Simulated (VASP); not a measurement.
HPbNO4, 7 atoms in the cell. The typed cell holds 7 atoms: a = 4.204 Å, b = 4.339 Å, c = 6.729 Å, α = 71.95°, β = 72.29°, γ = 62.23°.  This cell differs from its parent crystal: atoms moved at random.

```yaml
Program: VASP 6.6.1
Task: single point
Functional: PBE
Potentials_or_basis: VASP PAW PBE potentials, release 64 (H, Pb_d, N, O)
Cutoff: 520 eV
k_mesh: 7 × 7 × 5
Occupations: fermi-dirac, width 0.05 eV
Spin: no spin polarisation
Dipole_correction: no
Further_INCAR_settings: ALGO = Normal; EDIFF = 1e-07; NBANDS = 31
```

Potentials or basis: VASP PAW PBE potentials, release 64 (H, Pb_d, N, O).

The run is started by

```bash
$ cat potpaw_PBE.64/H/POTCAR potpaw_PBE.64/Pb_d/POTCAR potpaw_PBE.64/N/POTCAR potpaw_PBE.64/O/POTCAR > POTCAR
$ mpirun -np 1 vasp_std > vasp.out
```

Hardware: 1 thread of Intel(R) Xeon(R) 6975P-C (Granite Rapids) (shared host).

Q: How long does it take, and how much memory?

A: Run time: 3 min on 1 thread of Intel(R) Xeon(R) 6975P-C (Granite Rapids), with other jobs on the host, peak memory 0.47 GiB. Counts: scf iterations 17, k points 123.
